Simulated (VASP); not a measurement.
# Si (a cell with a defect) in VASP: a series of runs

Si (a cell with a defect) is run at these levels: LDA; tasks: single point.

Program: VASP 6.6.1. These are calculated values, not measurements. Logs are shortened: lines on timing, memory, paths and dates and some standing lists are left out, and cuts for length are marked.

## (1) The cell of the first run

The cell holds a defect, 17 atoms: a = 7.679 Å, b = 7.679 Å, c = 7.679 Å, α = 60.00°, β = 60.00°, γ = 60.00°.

## (2) Single point, LDA

INCAR reads:

```
SYSTEM = Si
PREC = Accurate
ENCUT = 520
EDIFF = 1E-6
ISMEAR = -1
SIGMA = 0.05
LREAL = Auto
LASPH = .TRUE.
NELM = 80
ALGO = Normal
ISIF = 2
LWAVE = .FALSE.
LCHARG = .FALSE.
GGA = CA
NBANDS = 48
```

KPOINTS reads:

```
regular mesh
0
G
  2 2 2
  0 0 0
```

POSCAR reads:

```
Si
1.0
    0.0000000000      5.4300000000      5.4300000000
    5.4300000000      0.0000000000      5.4300000000
    5.4300000000      5.4300000000      0.0000000000
Si
17
Direct
    0.0604511971     -0.0209852670     -0.1347974217
    0.1537108656      0.1779834254     -0.0324769797
    0.0800552486     -0.0018600368      0.3209208103
    0.1642449355      0.1066022099      0.4846500921
    0.0320073665      0.5356906077     -0.1670718232
    0.1719244936      0.6092909761     -0.0106721915
    0.0010313076      0.4632965009      0.3381215470
    0.2900460405      0.6126611418      0.3776151013
    0.5007090239     -0.0180570902     -0.1090883978
    0.6566942910      0.0894751381     -0.0045580110
    0.5341252302     -0.0138858195      0.3655248619
    0.7022928177      0.0392909761      0.5331399632
    0.5745764273      0.4408011050     -0.1868968692
    0.5932688766      0.6212062615     -0.0095488029
    0.7691528545      0.3946040516      0.2539779006
    0.5446500921      0.5996224678      0.4599539595
    0.9166022099      0.6545211786      0.5520165746
```

Potentials or basis: VASP PAW LDA potentials, release 64 (Si).

Launch:

```console
$ cat potpaw_LDA.64/Si/POTCAR > POTCAR
$ mpirun -np 1 vasp_std > vasp.out
```

OUTCAR:

```text
SYSTEM = Si
   PREC = Accurate
   ENCUT = 520
   EDIFF = 1E-6
   ISMEAR = -1
   LREAL = Auto
   LASPH = .TRUE.
   NELM = 80
   ISIF = 2
   GGA = CA

 ion  position               nearest neighbor table
   1  0.060  0.979  0.865-   6 2.32   4 2.39   2 2.51  10 2.54
   2  0.154  0.178  0.968-   9 2.24   5 2.25   3 2.26   1 2.51  15 2.93
   3  0.080  0.998  0.321-   2 2.26   4 2.26  12 2.46   8 2.49  15 2.76  17 2.84
   4  0.164  0.107  0.485-   3 2.26   7 2.29  11 2.32   1 2.39
   5  0.032  0.536  0.833-   2 2.25  17 2.33   6 2.34  14 2.78  15 2.80   8 2.95
   6  0.172  0.609  0.989-   7 2.26   1 2.32   5 2.34  13 2.58
   7  0.001  0.463  0.338-   6 2.26   4 2.29  17 2.38  15 2.51  16 2.88   8 3.15
   8  0.290  0.613  0.378-  16 2.28  17 2.41   3 2.49  14 2.70   5 2.95  15 3.03   7 3.15
   9  0.501  0.982  0.891-   2 2.24  14 2.28  12 2.31  10 2.32
  10  0.657  0.089  0.995-  13 2.25   9 2.32  11 2.33   1 2.54
  11  0.534  0.986  0.366-   4 2.32  10 2.33  12 2.49  16 2.65
  12  0.702  0.039  0.533-   9 2.31   3 2.46  11 2.49  17 2.53  15 2.60
  13  0.575  0.441  0.813-  10 2.25  16 2.44  14 2.46   6 2.58  17 3.06
  14  0.593  0.621  0.990-   9 2.28  15 2.41  13 2.46   8 2.70   5 2.78  17 3.00
  15  0.769  0.395  0.254-  16 2.24  14 2.41   7 2.51  12 2.60   3 2.76   5 2.80   2 2.93   8 3.03

  16  0.545  0.600  0.460-  15 2.24   8 2.28  13 2.44  11 2.65   7 2.88
  17  0.917  0.655  0.552-   5 2.33   7 2.38   8 2.41  12 2.53   3 2.84  14 3.00  13 3.06

  LATTYP: Found a face centered cubic cell.
 ALAT       =    10.8600000000

  Lattice vectors:

 A1 = (   0.0000000000,   5.4300000000,   5.4300000000)
 A2 = (   5.4300000000,   0.0000000000,   5.4300000000)
 A3 = (   5.4300000000,   5.4300000000,   0.0000000000)

Analysis of symmetry for initial positions (statically):
=====================================================================
 Subroutine PRICEL returns:
 Original cell was already a primitive cell.

 Routine SETGRP: Setting up the symmetry group for a
 face centered cubic supercell.

 Subroutine GETGRP returns: Found  1 space group operations
 (whereof  1 operations were pure point group operations)
 out of a pool of 48 trial point group operations.

The static configuration has the point symmetry C_1 .

Analysis of symmetry for dynamics (positions and initial velocities):
=====================================================================
 Subroutine PRICEL returns:
 Original cell was already a primitive cell.

 Routine SETGRP: Setting up the symmetry group for a
 face centered cubic supercell.

 Subroutine GETGRP returns: Found  1 space group operations
 (whereof  1 operations were pure point group operations)
 out of a pool of 48 trial point group operations.

The dynamic configuration has the point symmetry C_1 .

 Subroutine INISYM returns: Found  1 space group operations
 (whereof  1 operations are pure point group operations),
 and found     1 'primitive' translations

----------------------------------------------------------------------------------------

                                     Primitive cell

  volume of cell :     320.2060

  direct lattice vectors                    reciprocal lattice vectors
     0.000000000  5.430000000  5.430000000    -0.092081031  0.092081031  0.092081031
     5.430000000  0.000000000  5.430000000     0.092081031 -0.092081031  0.092081031
     5.430000000  5.430000000  0.000000000     0.092081031  0.092081031 -0.092081031

  length of vectors
     7.679179644  7.679179644  7.679179644     0.159489025  0.159489025  0.159489025

  position of ions in fractional coordinates (direct lattice)
     0.060451197  0.979014733  0.865202578
     0.153710866  0.177983425  0.967523020
     0.080055249  0.998139963  0.320920810
     0.164244936  0.106602210  0.484650092
     0.032007366  0.535690608  0.832928177
     0.171924494  0.609290976  0.989327809
[... 9 lines left out ...]
     0.544650092  0.599622468  0.459953959
     0.916602210  0.654521179  0.552016575

  ion indices of the primitive-cell ions
   primitive index   ion index
                 1           1
                 2           2
                 3           3
                 4           4
                 5           5
                 6           6
[... 9 lines left out ...]
                16          16
                17          17

----------------------------------------------------------------------------------------

 KPOINTS: regular mesh

Automatic generation of k-mesh.
 Grid dimensions read from file:
 generate k-points for:    2    2    2

 Generating k-lattice:

  Cartesian coordinates                     Fractional coordinates (reciprocal lattice)
    -0.046040516  0.046040516  0.046040516     0.500000000  0.000000000  0.000000000
     0.046040516 -0.046040516  0.046040516     0.000000000  0.500000000  0.000000000
     0.046040516  0.046040516 -0.046040516     0.000000000  0.000000000  0.500000000

  Length of vectors
     0.079744512  0.079744512  0.079744512

  Shift w.r.t. Gamma in fractional coordinates (k-lattice)
     0.000000000  0.000000000  0.000000000

 Subroutine IBZKPT returns following result:
 ===========================================

 Found      8 irreducible k-points:

 Following reciprocal coordinates:
            Coordinates               Weight
  0.000000  0.000000  0.000000      1.000000
  0.500000  0.000000  0.000000      1.000000
  0.000000  0.500000  0.000000      1.000000
  0.000000  0.000000  0.500000      1.000000
  0.500000  0.500000  0.500000      1.000000
  0.500000  0.500000  0.000000      1.000000
  0.000000  0.500000  0.500000      1.000000
  0.500000  0.000000  0.500000      1.000000
   k-points           NKPTS =      8   k-points in BZ     NKDIM =      8   number of bands    NBANDS=     48
   number of dos      NEDOS =    301   number of ions     NIONS =     17
   total plane-waves  NPLWV = 216000
   dimension x,y,z NGX =    60 NGY =   60 NGZ =   60
   dimension x,y,z NGXF=   120 NGYF=  120 NGZF=  120
   ions per type =              17
   NGX,Y,Z   is equivalent  to a cutoff of  12.99, 12.99, 12.99 a.u.
   NGXF,Y,Z  is equivalent  to a cutoff of  25.98, 25.98, 25.98 a.u.
 SYSTEM =  Si
   PREC   = accura    normal or accurate (medium, high low for compatibility)
   ISTART =      0    job   : 0-new  1-cont  2-samecut
   ICHARG =      2    charge: 1-file 2-atom 10-const
   ISPIN  =      1    spin polarized calculation?
   LNONCOLLINEAR =      F non collinear calculations
   LSORBIT =      F    spin-orbit coupling
   LASPH  =      T    aspherical Exc in radial PAW
   ENCUT  =  520.0 eV  38.22 Ry    6.18 a.u.  14.28 14.28 14.28*2*pi/ulx,y,z
   NELM   =     80;   NELMIN=  2; NELMDL= -5     # of ELM steps
   EDIFF  = 0.1E-05   stopping-criterion for ELM
   LREAL  =      T    real-space projection
   EDIFFG = 0.1E-04   stopping-criterion for IOM
   NSW    =      0    number of steps for IOM
   IBRION =     -1    ionic relax: 0-MD 1-quasi-New 2-CG
   NFREE  =      0    steps in history (QN), initial steepest desc. (CG)
   ISIF   =      2    stress and relaxation
   ISYM   =      2    0-nonsym 1-usesym 2-fastsym
   POTIM  = 0.5000    time-step for ionic-motion
   TEBEG  =    0.0;   TEEND  =   0.0 temperature during run
   PSTRESS=    0.0 pullay stress
   NELECT =      68.0000    total number of electrons
   NUPDOWN=      -1.0000    fix difference up-down
   EMIN   =  10.00;   EMAX   =-10.00  energy-range for DOS
   EFERMI =   0.00;   METHOD = LEGACY
   ISMEAR =    -1;   SIGMA  =   0.05  broadening in eV -4-tet -1-fermi 0-gaus
   EFERMI_NEDOS =   21; number of points for ismear=-14 and -15
   IALGO  =     38    algorithm
   IMIX   =      4    mixing-type and parameters
     AMIX     =   0.40;   BMIX     =  1.00
     AMIX_MAG =   1.60;   BMIX_MAG =  1.00
  volume/ion in A,a.u.               =      18.84       127.11
  Fermi-wavevector in a.u.,A,eV,Ry     =   0.976715  1.845724 12.979587  0.953973
  Thomas-Fermi vector in A             =   2.107356
   LORBIT       =      0    0 simple, 1 ext, 2 COOP (PROOUT), +10 PAW based schemes
   GGA     = CA    functional components
   LHFCALC =     F    Hartree Fock is set to
   AEXX    =    0.0000 exact exchange contribution
   IVDW    =     0    specifies the selected vdW correction
   LEPSILON=     F    determine dielectric tensor
   LRPA    =     F    only Hartree local field effects (RPA)
 non-spin polarized calculation
  energy-cutoff  :      520.00
  volume of cell :      320.21
 maximum number of plane-waves:      8646
 NGX is ok and might be reduce to    60

 number of electron      68.0000000 magnetization

 Free energy of the ion-electron system (eV)
  ---------------------------------------------------
  ext. energy  EPLUGINS =         0.00000000
  ---------------------------------------------------
  free energy    TOTEN  =       -94.93184318 eV

  energy without entropy =      -94.89388685  energy(sigma->0) =      -94.91286502

 E-fermi :   6.5947     XC(G=0):  -9.9140

 val. band max:        6.5256431749   @ k =   0.0000   0.5000   0.0000
 cond. band min:       6.6477178623   @ k =   0.0000   0.5000   0.5000
 fundamental gap:      0.1220746874
 Fermi energy:         6.5947482857

 k-point     1 :       0.0000    0.0000    0.0000
  band No.  band energies     occupation
      1      -6.1152      2.00000
      2      -3.6590      2.00000
      3      -3.4831      2.00000
      4      -3.4135      2.00000
      5      -3.3310      2.00000
      6      -3.0230      2.00000
[... 38 lines left out ...]
     45       8.6161      0.00000
     46       8.8383      0.00000

 k-point     2 :       0.5000    0.0000    0.0000
  band No.  band energies     occupation
      1      -5.5082      2.00000
      2      -5.0525      2.00000
      3      -3.8238      2.00000
      4      -3.2271      2.00000
      5      -3.2109      2.00000
      6      -2.9752      2.00000
[... 38 lines left out ...]
     45       9.7278      0.00000
     46       9.8180      0.00000

 k-point     3 :       0.0000    0.5000    0.0000
  band No.  band energies     occupation
      1      -5.3791      2.00000
      2      -5.2647      2.00000
      3      -3.6215      2.00000
      4      -3.3375      2.00000
      5      -3.2283      2.00000
      6      -3.0063      2.00000
[... 38 lines left out ...]
     45       9.6531      0.00000
     46       9.7732      0.00000

 k-point     4 :       0.0000    0.0000    0.5000
  band No.  band energies     occupation
      1      -5.4750      2.00000
      2      -5.1226      2.00000
      3      -3.5877      2.00000
      4      -3.4458      2.00000
      5      -3.2207      2.00000
      6      -3.0363      2.00000
[... 38 lines left out ...]
     45       9.5772      0.00000
     46       9.8222      0.00000

 k-point     5 :       0.5000    0.5000    0.5000
  band No.  band energies     occupation
      1      -5.6237      2.00000
      2      -4.8720      2.00000
      3      -3.5009      2.00000
      4      -3.3087      2.00000
      5      -3.2872      2.00000
      6      -3.2220      2.00000
[... 38 lines left out ...]
     45       9.5775      0.00000
     46       9.8986      0.00000

 k-point     6 :       0.5000    0.5000    0.0000
  band No.  band energies     occupation
      1      -5.3258      2.00000
      2      -4.8299      2.00000
      3      -4.0601      2.00000
      4      -4.0193      2.00000
      5      -3.6181      2.00000
      6      -3.5158      2.00000
[... 38 lines left out ...]
     45      10.0807      0.00000
     46      10.2777      0.00000

 k-point     7 :       0.0000    0.5000    0.5000
  band No.  band energies     occupation
      1      -5.2427      2.00000
      2      -4.8888      2.00000
      3      -4.3057      2.00000
      4      -3.8312      2.00000
      5      -3.7575      2.00000
      6      -3.3407      2.00000
[... 38 lines left out ...]
     45      10.0440      0.00000
     46      10.3109      0.00000

 k-point     8 :       0.5000    0.0000    0.5000
  band No.  band energies     occupation
      1      -5.2814      2.00000
      2      -4.9123      2.00000
      3      -4.0459      2.00000
      4      -3.9406      2.00000
      5      -3.7379      2.00000
      6      -3.4566      2.00000
[... 38 lines left out ...]
     45      10.1155      0.00000
     46      10.1819      0.00000
 [bands above 46 left out]

------------------------ aborting loop because EDIFF is reached ----------------------------------------

  FORCE on cell =-STRESS in cart. coord.  units (eV):
  Direction    XX          YY          ZZ          XY          YZ          ZX
  --------------------------------------------------------------------------------------
  -------------------------------------------------------------------------------------
  Total        0.1304743      0.1939186     -4.2346077     -2.6104404     -2.2391343     -3.0367384
  in kB        0.6528392      0.9702878    -21.1882106    -13.0615548    -11.2036939    -15.1945724
  external PRESSURE =      -6.5216945 kB  Pullay stress =       0.0000000 kB

 VOLUME and BASIS-vectors are now :
 -----------------------------------------------------------------------------
  energy-cutoff  :      520.00
  volume of cell :      320.21
      direct lattice vectors                 reciprocal lattice vectors
     0.000000000  5.430000000  5.430000000    -0.092081031  0.092081031  0.092081031
     5.430000000  0.000000000  5.430000000     0.092081031 -0.092081031  0.092081031
     5.430000000  5.430000000  0.000000000     0.092081031  0.092081031 -0.092081031

 POSITION                                       TOTAL-FORCE (eV/Angst)
 -----------------------------------------------------------------------------------
     10.01410      5.02630      5.64430         1.045036     -0.935867      0.037668
      6.22010      6.08830      1.80110        -1.338191     -1.040375     -1.384726
      7.16250      2.17730      5.85460        -0.428349      0.683273     -1.379590
      3.21050      3.52350      1.47070         0.581889      1.136802      0.113973
      7.43160      4.69660      3.08260         0.541691     -0.497914      0.215220
      8.68050      6.30560      4.24200        -0.963158      0.180454      1.049026
[... 9 lines left out ...]
      5.75350      5.45500      6.21340         2.240099      0.669396      0.861399
      6.55150      7.97460      8.53120         0.430486     -0.436109     -0.007923
 -----------------------------------------------------------------------------------
    total drift:                                0.001687      0.005868     -0.001726

  FREE ENERGIE OF THE ION-ELECTRON SYSTEM (eV)
  ---------------------------------------------------
  free  energy   TOTEN  =       -94.9318431799 eV

  energy  without entropy=      -94.8938868539  energy(sigma->0) =      -94.91286502
```

It took 1.7 min on 1 thread of AMD EPYC 9R45 (Zen 5), shared host; peak memory 0.34 GiB.

What came out:

```yaml
Free_energy: -94.9318 eV
Pressure: -0.7 GPa
Largest_force: 2.492 eV/Å
Band_gap_on_the_k_mesh: zero (bands 34 and 35 overlap by 0.12 eV)
```

Forces in eV/Å, atoms in the order of the input:
```
Si   1.045 -0.936  0.038
Si  -1.338 -1.040 -1.385
Si  -0.428  0.683 -1.380
Si   0.582  1.137  0.114
Si   0.542 -0.498  0.215
Si  -0.963  0.180  1.049
Si   0.478 -0.131 -0.233
Si  -0.297 -0.820  0.072
Si  -0.371  0.717  0.801
Si  -0.821  1.428  0.380
Si  -0.251  0.576 -0.446
Si  -1.373 -1.212  0.082
Si   1.744 -1.127  0.684
Si  -0.438  0.716 -1.071
Si  -0.782  0.093  0.228
Si   2.240  0.669  0.861
Si   0.430 -0.436 -0.008
```

Levels at points of the mesh, in eV from the Fermi level:
| k point | band 30 | band 31 | band 32 | band 33 | band 34 | band 35 | band 36 | band 37 | band 38 | band 39 |
| --- | --- | --- | --- | --- | --- | --- | --- | --- | --- | --- |
| (0.00, 0.00, 0.00) | -1.12 | -0.93 | -0.83 | -0.65 | -0.14 | 0.09 | 0.26 | 0.33 | 0.47 | 0.78 |
| (0.50, 0.00, 0.00) | -1.58 | -1.25 | -0.80 | -0.19 | -0.13 | 0.30 | 0.53 | 0.72 | 0.95 | 1.11 |
| (0.00, 0.50, 0.00) | -1.10 | -1.06 | -0.80 | -0.67 | -0.35 | -0.07 | 0.37 | 0.64 | 0.91 | 1.30 |
| (0.00, 0.00, 0.50) | -1.40 | -1.10 | -0.90 | -0.54 | -0.40 | 0.45 | 0.60 | 0.95 | 1.07 | 1.34 |
| (0.50, 0.50, 0.50) | -1.36 | -1.18 | -0.79 | -0.64 | -0.19 | 0.13 | 0.64 | 0.82 | 0.96 | 1.15 |
| (0.50, 0.50, 0.00) | -1.59 | -1.57 | -1.06 | -0.99 | -0.09 | 0.66 | 0.98 | 1.31 | 1.33 | 1.49 |
| (0.00, 0.50, 0.50) | -1.75 | -1.35 | -1.16 | -0.39 | 0.05 | 0.20 | 0.95 | 1.28 | 1.35 | 1.69 |
| (0.50, 0.00, 0.50) | -1.52 | -1.39 | -1.03 | -0.55 | -0.35 | 0.28 | 0.99 | 1.05 | 1.27 | 1.53 |

Caveat: the k points lie up to 0.50 Å⁻¹ apart.

## (3) Single point, LDA

INCAR reads:

```
ALGO = Normal
EDIFF = 1E-7
ENCUT = 520
ISIF = 2
ISMEAR = -1
LASPH = T
LCHARG = T
LELF = T
LREAL = Auto
LVHAR = T
LWAVE = F
NBANDS = 48
NELM = 80
PREC = Accurate
SIGMA = 0.05
```

KPOINTS reads:

```
k-points
0
Gamma
  2 2 2
```

POSCAR reads:

```
Si
1.0
    0.0000000000      5.4300000000      5.4300000000
    5.4300000000      0.0000000000      5.4300000000
    5.4300000000      5.4300000000      0.0000000000
Si
17
Direct
    0.0875322284     -0.0050828729     -0.2071454880
    0.1686556169      0.1257458564     -0.0330202578
    0.0789226519     -0.0705432781      0.3564917127
    0.2379465930      0.1060681400      0.4292541436
    0.0500368324      0.4691528545     -0.1312707182
    0.1678729282      0.5914272560     -0.0176519337
   -0.0317311234      0.4767771639      0.3544751381
    0.2971362799      0.5600092081      0.4391068140
    0.5115561694     -0.0409484346     -0.1325138122
    0.7158287293      0.0702670350     -0.0914272560
    0.5887661142     -0.0280110497      0.2964640884
    0.6730478821      0.0699539595      0.4792173112
    0.5552854512      0.4527624309     -0.1770349908
    0.5029097606      0.6151933702      0.0604972376
    0.7447790055      0.4202302026      0.2887753223
    0.4602578269      0.6770165746      0.5051381215
    0.8459208103      0.6045764273      0.6479097606
```

Potentials or basis: VASP PAW LDA potentials, release 64 (Si).

Launch:

```console
$ cat potpaw_LDA.64/Si/POTCAR > POTCAR
$ mpirun -np 1 vasp_std > vasp.out
```

Wall time 2 min (1 thread of AMD EPYC 9R45 (Zen 5), shared host); peak memory 0.34 GiB.

The run converged. Its results:

| Quantity | Value |
| --- | --- |
| Free energy | -94.5213 eV |
| Pressure | -1.7 GPa |
| Largest force | 2.927 eV/Å |
| Band gap on the k mesh | 0.01 eV |

Forces in eV/Å, atoms in the order of the input:
```
Si   0.212  1.230 -0.989
Si  -0.329  0.211 -2.901
Si   0.777 -0.554  0.689
Si   0.857 -2.454 -1.255
Si   0.319 -2.110  0.375
Si   1.234  0.253  1.743
Si  -0.331  1.245  0.578
Si  -0.617 -1.063 -1.437
Si  -1.655  0.424  1.555
Si   1.153  0.361  0.201
Si  -0.936  0.265  0.684
Si  -0.244  1.210  0.555
Si   0.171  0.003 -0.008
Si  -0.316  1.133 -0.543
Si  -0.296 -1.007 -0.918
Si   0.080  1.539  1.064
Si  -0.078 -0.687  0.608
```

Stress tensor (GPa, compression positive):
```
-0.92 -2.40  0.13
-2.40 -0.74  2.51
 0.13  2.51 -3.53
```

Levels at points of the mesh, in eV from the valence-band top:
```tsv
k point	band 32	band 33	band 34	band 35	band 36	band 37
(0.00, 0.00, 0.00)	-0.91	-0.61	-0.30	0.01	0.20	0.47
(0.50, 0.00, 0.00)	-0.70	-0.59	-0.45	0.16	0.28	0.60
(0.00, 0.50, 0.00)	-0.68	-0.51	-0.33	0.20	0.35	0.51
(0.00, 0.00, 0.50)	-0.99	-0.94	-0.26	0.09	0.64	0.93
(0.50, 0.50, 0.50)	-0.93	-0.67	-0.13	0.01	0.60	0.74
(0.50, 0.50, 0.00)	-1.11	-1.04	-0.34	0.45	0.72	1.10
(0.00, 0.50, 0.50)	-1.12	-0.71	0.00	0.50	0.82	0.97
(0.50, 0.00, 0.50)	-1.30	-0.49	-0.10	0.41	0.97	1.00
```

Caveat: the k points lie up to 0.50 Å⁻¹ apart; the atoms stand as in a frame of molecular dynamics.

(Part 1 of 2 ends here.)

The gap in the log of VASP goes by the Fermi energy; the results here count the filled bands.